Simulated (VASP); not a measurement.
# Na in VASP: single point with PBE

Aim: the single point of Na with PBE.

All numbers are computed with VASP 6.6.1; they aren't measurements. Logs are shortened: lines on timing, memory, paths and dates and some standing lists are left out, and cuts for length are marked.

**1. The cell of the first run**

The cell holds a sublattice, 1 atom: a = 6.024 Å, b = 6.024 Å, c = 6.024 Å, α = 60.00°, β = 60.00°, γ = 60.00°.

**2. Single point, PBE**

The input, INCAR:

```
SYSTEM = Na
ALGO     = Normal         ! electronic algorithm
EDIFF    = 1E-6           ! SCF threshold, eV
ENCUT    = 400            ! plane-wave cutoff, eV
GGA      = PE             ! functional
GGA_COMPAT= .False.      
ISIF     = 2              ! what is computed and relaxed
ISMEAR   = 0              ! smearing method
LASPH    = .True.         ! aspherical terms in the spheres
LCHARG   = .True.         ! write CHGCAR
LELF     = .True.         ! ELF
LREAL    = .False.        ! projectors in reciprocal space
LVHAR    = .True.       
LWAVE    = .False.        ! write WAVECAR
NBANDS   = 10             ! bands
NELM     = 120            ! most SCF steps
PREC     = Accurate       ! precision mode
SIGMA    = 0.1            ! smearing width, eV
```

The input, KPOINTS:

```
k-points
0
Gamma
  6 6 6
  0 0 0
```

The input, POSCAR:

```
Na
1.0
    0.0000000000      4.2594350000      4.2594350000
    4.2594350000      0.0000000000      4.2594350000
    4.2594350000      4.2594350000      0.0000000000
Na
1
Direct
    0.5000000000      0.5000000000      0.5000000000
```

Potentials or basis: VASP PAW PBE potentials, release 64 (Na_pv).

Run with:

```
$ cat potpaw_PBE.64/Na_pv/POTCAR > POTCAR
$ mpirun -np 1 vasp_std > vasp.out
```

OUTCAR:

```text
SYSTEM = Na
   EDIFF = 1E-6
   ENCUT = 400
   GGA = PE
   ISIF = 2
   ISMEAR = 0
   LASPH = .True.
   LREAL = .False.
   NELM = 120
   PREC = Accurate

 ion  position               nearest neighbor table
   1  0.500  0.500  0.500-

  LATTYP: Found a face centered cubic cell.
 ALAT       =     8.5188700000

  Lattice vectors:

 A1 = (   0.0000000000,   4.2594350000,   4.2594350000)
 A2 = (   4.2594350000,   0.0000000000,   4.2594350000)
 A3 = (   4.2594350000,   4.2594350000,   0.0000000000)

Analysis of symmetry for initial positions (statically):
=====================================================================
 Subroutine PRICEL returns:
 Original cell was already a primitive cell.

 Routine SETGRP: Setting up the symmetry group for a
 face centered cubic supercell.

 Subroutine GETGRP returns: Found 48 space group operations
 (whereof 48 operations were pure point group operations)
 out of a pool of 48 trial point group operations.

The static configuration has the point symmetry O_h .

Analysis of symmetry for dynamics (positions and initial velocities):
=====================================================================
 Subroutine PRICEL returns:
 Original cell was already a primitive cell.

 Routine SETGRP: Setting up the symmetry group for a
 face centered cubic supercell.

 Subroutine GETGRP returns: Found 48 space group operations
 (whereof 48 operations were pure point group operations)
 out of a pool of 48 trial point group operations.

The dynamic configuration has the point symmetry O_h .

 Subroutine INISYM returns: Found 48 space group operations
 (whereof 48 operations are pure point group operations),
 and found     1 'primitive' translations

----------------------------------------------------------------------------------------

                                     Primitive cell

  volume of cell :     154.5560

  direct lattice vectors                    reciprocal lattice vectors
     0.000000000  4.259435000  4.259435000    -0.117386461  0.117386461  0.117386461
     4.259435000  0.000000000  4.259435000     0.117386461 -0.117386461  0.117386461
     4.259435000  4.259435000  0.000000000     0.117386461  0.117386461 -0.117386461

  length of vectors
     6.023750745  6.023750745  6.023750745     0.203319314  0.203319314  0.203319314

  position of ions in fractional coordinates (direct lattice)
     0.500000000  0.500000000  0.500000000

  ion indices of the primitive-cell ions
   primitive index   ion index
                 1           1

----------------------------------------------------------------------------------------

 KPOINTS: k-points

Automatic generation of k-mesh.
 Grid dimensions read from file:
 generate k-points for:    6    6    6

 Generating k-lattice:

  Cartesian coordinates                     Fractional coordinates (reciprocal lattice)
    -0.019564410  0.019564410  0.019564410     0.166666667  0.000000000  0.000000000
     0.019564410 -0.019564410  0.019564410     0.000000000  0.166666667  0.000000000
     0.019564410  0.019564410 -0.019564410     0.000000000  0.000000000  0.166666667

  Length of vectors
     0.033886552  0.033886552  0.033886552

  Shift w.r.t. Gamma in fractional coordinates (k-lattice)
     0.000000000  0.000000000  0.000000000

 Subroutine IBZKPT returns following result:
 ===========================================

 Found     16 irreducible k-points:

 Following reciprocal coordinates:
            Coordinates               Weight
  0.000000  0.000000  0.000000      1.000000
  0.166667  0.000000  0.000000      8.000000
  0.333333  0.000000  0.000000      8.000000
  0.500000  0.000000  0.000000      4.000000
  0.166667  0.166667  0.000000      6.000000
  0.333333  0.166667  0.000000     24.000000
[... 8 lines left out ...]
 -0.333333  0.333333  0.166667     24.000000
 -0.333333  0.500000  0.166667     12.000000
   k-points           NKPTS =     16   k-points in BZ     NKDIM =     16   number of bands    NBANDS=     10
   number of dos      NEDOS =    301   number of ions     NIONS =      1
   total plane-waves  NPLWV =  64000
   dimension x,y,z NGX =    40 NGY =   40 NGZ =   40
   dimension x,y,z NGXF=    80 NGYF=   80 NGZF=   80
   ions per type =               1
   NGX,Y,Z   is equivalent  to a cutoff of  11.04, 11.04, 11.04 a.u.
   NGXF,Y,Z  is equivalent  to a cutoff of  22.08, 22.08, 22.08 a.u.
 SYSTEM =  Na
   PREC   = accura    normal or accurate (medium, high low for compatibility)
   ISTART =      0    job   : 0-new  1-cont  2-samecut
   ICHARG =      2    charge: 1-file 2-atom 10-const
   ISPIN  =      1    spin polarized calculation?
   LNONCOLLINEAR =      F non collinear calculations
   LSORBIT =      F    spin-orbit coupling
   LASPH  =      T    aspherical Exc in radial PAW
   ENCUT  =  400.0 eV  29.40 Ry    5.42 a.u.   9.82  9.82  9.82*2*pi/ulx,y,z
   NELM   =    120;   NELMIN=  2; NELMDL= -5     # of ELM steps
   EDIFF  = 0.1E-05   stopping-criterion for ELM
   LREAL  =      F    real-space projection
   EDIFFG = 0.1E-04   stopping-criterion for IOM
   NSW    =      0    number of steps for IOM
   IBRION =     -1    ionic relax: 0-MD 1-quasi-New 2-CG
   NFREE  =      0    steps in history (QN), initial steepest desc. (CG)
   ISIF   =      2    stress and relaxation
   ISYM   =      2    0-nonsym 1-usesym 2-fastsym
   POTIM  = 0.5000    time-step for ionic-motion
   TEBEG  =    0.0;   TEEND  =   0.0 temperature during run
   PSTRESS=    0.0 pullay stress
   NELECT =       7.0000    total number of electrons
   NUPDOWN=      -1.0000    fix difference up-down
   EMIN   =  10.00;   EMAX   =-10.00  energy-range for DOS
   EFERMI =   0.00;   METHOD = LEGACY
   ISMEAR =     0;   SIGMA  =   0.10  broadening in eV -4-tet -1-fermi 0-gaus
   EFERMI_NEDOS =   21; number of points for ismear=-14 and -15
   IALGO  =     38    algorithm
   IMIX   =      4    mixing-type and parameters
     AMIX     =   0.40;   BMIX     =  1.00
     AMIX_MAG =   1.60;   BMIX_MAG =  1.00
  volume/ion in A,a.u.               =     154.56      1043.00
  Fermi-wavevector in a.u.,A,eV,Ry     =   0.583551  1.102752  4.633217  0.340532
  Thomas-Fermi vector in A             =   1.628896
   LORBIT       =      0    0 simple, 1 ext, 2 COOP (PROOUT), +10 PAW based schemes
   GGA     = PE    functional components
   LHFCALC =     F    Hartree Fock is set to
   AEXX    =    0.0000 exact exchange contribution
   IVDW    =     0    specifies the selected vdW correction
   LEPSILON=     F    determine dielectric tensor
   LRPA    =     F    only Hartree local field effects (RPA)
 non-spin polarized calculation
 Gauss-broadening in eV      SIGMA  =   0.10
  energy-cutoff  :      400.00
  volume of cell :      154.56
 maximum number of plane-waves:      2824
   NGX = 19   NGY = 19   NGZ = 19

 number of electron       7.0000007 magnetization

 Free energy of the ion-electron system (eV)
  ---------------------------------------------------
  ext. energy  EPLUGINS =         0.00000000
  ---------------------------------------------------
  free energy    TOTEN  =        -0.48171637 eV

  energy without entropy =       -0.47234937  energy(sigma->0) =       -0.47703287

 E-fermi :  -1.8644     XC(G=0):  -3.6933

 val. band max:       -1.9130170525   @ k =   0.5000   0.3333   0.1667
 cond. band min:      -1.7851409170   @ k =   0.5000   0.0000   0.0000
 fundamental gap:      0.1278761355
 Fermi energy:        -1.8643808327

 k-point     1 :       0.0000    0.0000    0.0000
  band No.  band energies     occupation
      1     -28.0297      2.00000
      2     -28.0297      2.00000
      3     -28.0297      2.00000
      4      -2.9940      2.00000
      5       2.6533      0.00000
      6       2.6533      0.00000
      7       2.6533      0.00000
      8       3.3919      0.00000
      9       3.3919      0.00000
     10       3.3919      0.00000

 k-point     2 :       0.1667    0.0000    0.0000
  band No.  band energies     occupation
      1     -28.0299      2.00000
      2     -28.0298      2.00000
      3     -28.0298      2.00000
      4      -2.8271      2.00000
      5       1.2857      0.00000
      6       2.4061      0.00000
      7       2.4061      0.00000
      8       2.9637      0.00000
      9       3.7524      0.00000
     10       3.7524      0.00000

 k-point     3 :       0.3333    0.0000    0.0000
  band No.  band energies     occupation
      1     -28.0299      2.00000
      2     -28.0299      2.00000
      3     -28.0299      2.00000
      4      -2.3394      2.00000
      5      -0.1709      0.00000
      6       2.2013      0.00000
      7       2.2013      0.00000
      8       2.6983      0.00000
      9       3.3294      0.00000
     10       3.3294      0.00000

 k-point     4 :       0.5000    0.0000    0.0000
  band No.  band energies     occupation
      1     -28.0300      2.00000
      2     -28.0299      2.00000
      3     -28.0299      2.00000
      4      -1.7851      0.26245
      5      -1.0543      0.00000
      6       2.1567      0.00000
      7       2.1567      0.00000
      8       2.6402      0.00000
      9       3.0692      0.00000
     10       3.0692      0.00000

 k-point     5 :       0.1667    0.1667    0.0000
  band No.  band energies     occupation
      1     -28.0298      2.00000
      2     -28.0298      2.00000
      3     -28.0298      2.00000
      4      -2.7712      2.00000
      5       1.7198      0.00000
      6       1.9061      0.00000
      7       1.9061      0.00000
      8       2.4913      0.00000
      9       3.1297      0.00000
     10       4.4547      0.00000

 k-point     6 :       0.3333    0.1667    0.0000
  band No.  band energies     occupation
      1     -28.0299      2.00000
      2     -28.0298      2.00000
      3     -28.0298      2.00000
      4      -2.3881      2.00000
      5       0.3961      0.00000
      6       1.5059      0.00000
      7       1.6426      0.00000
      8       2.3446      0.00000
      9       3.2312      0.00000
     10       4.2682      0.00000
[... 79 lines left out ...]
 k-point    13 :       0.5000    0.5000    0.0000
  band No.  band energies     occupation
      1     -28.0298      2.00000
      2     -28.0298      2.00000
      3     -28.0298      2.00000
      4      -1.2767      0.00000
      5      -0.7049      0.00000
      6       1.0663      0.00000
      7       1.0663      0.00000
      8       1.4055      0.00000
      9       1.5874      0.00000
     10       6.7160      0.00000

 k-point    14 :       0.5000    0.3333    0.1667
  band No.  band energies     occupation
      1     -28.0299      2.00000
      2     -28.0298      2.00000
      3     -28.0298      2.00000
      4      -1.9130      1.50843
      5       0.0704      0.00000
      6       0.4012      0.00000
      7       1.0799      0.00000
      8       2.9632      0.00000
      9       3.1296      0.00000
     10       3.7661      0.00000

 k-point    15 :      -0.3333    0.3333    0.1667
  band No.  band energies     occupation
      1     -28.0299      2.00000
      2     -28.0299      2.00000
      3     -28.0298      2.00000
      4      -1.3933      0.00000
      5      -0.6182      0.00000
      6       0.2712      0.00000
      7       0.7375      0.00000
      8       3.0635      0.00000
      9       3.3688      0.00000
     10       4.4332      0.00000

 k-point    16 :      -0.3333    0.5000    0.1667
  band No.  band energies     occupation
      1     -28.0299      2.00000
      2     -28.0298      2.00000
      3     -28.0298      2.00000
      4      -1.1784      0.00000
      5      -0.4823      0.00000
      6       0.1803      0.00000
      7       0.2642      0.00000
      8       2.7476      0.00000
      9       2.9141      0.00000
     10       4.7951      0.00000

------------------------ aborting loop because EDIFF is reached ----------------------------------------

  FORCE on cell =-STRESS in cart. coord.  units (eV):
  Direction    XX          YY          ZZ          XY          YZ          ZX
  --------------------------------------------------------------------------------------
  -------------------------------------------------------------------------------------
  Total       -0.7045782     -0.7045782     -0.7045782     -0.0000000     -0.0000000      0.0000000
  in kB       -7.3038831     -7.3038831     -7.3038831     -0.0000000     -0.0000000      0.0000000
  external PRESSURE =      -7.3038831 kB  Pullay stress =       0.0000000 kB

 VOLUME and BASIS-vectors are now :
 -----------------------------------------------------------------------------
  energy-cutoff  :      400.00
  volume of cell :      154.56
      direct lattice vectors                 reciprocal lattice vectors
     0.000000000  4.259435000  4.259435000    -0.117386461  0.117386461  0.117386461
     4.259435000  0.000000000  4.259435000     0.117386461 -0.117386461  0.117386461
     4.259435000  4.259435000  0.000000000     0.117386461  0.117386461 -0.117386461

 POSITION                                       TOTAL-FORCE (eV/Angst)
 -----------------------------------------------------------------------------------
      4.25943      4.25943      4.25943         0.000000      0.000000     -0.000000
 -----------------------------------------------------------------------------------
    total drift:                                0.000000     -0.000000      0.000000

  FREE ENERGIE OF THE ION-ELECTRON SYSTEM (eV)
  ---------------------------------------------------
  free  energy   TOTEN  =        -0.4817163714 eV

  energy  without entropy=       -0.4723493710  energy(sigma->0) =       -0.47703287
```

Run time: 37 s. Hardware: 1 thread of Intel Xeon 8259CL, shared host; peak memory 0.22 GiB.

What came out:

```yaml
Free_energy: -0.4817 eV
Pressure: -0.7 GPa
```

Levels at points of the mesh, in eV from the Fermi level:
| k point | band 1 | band 2 | band 3 | band 4 | band 5 | band 6 | band 7 | band 8 | band 9 |
| --- | --- | --- | --- | --- | --- | --- | --- | --- | --- |
| (0.00, 0.00, 0.00) | -26.17 | -26.17 | -26.17 | -1.13 | 4.52 | 4.52 | 4.52 | 5.26 | 5.26 |
| (0.50, 0.00, 0.00) | -26.17 | -26.17 | -26.17 | 0.08 | 0.81 | 4.02 | 4.02 | 4.50 | 4.93 |
| (0.50, 0.50, 0.00) | -26.17 | -26.17 | -26.17 | 0.59 | 1.16 | 2.93 | 2.93 | 3.27 | 3.45 |
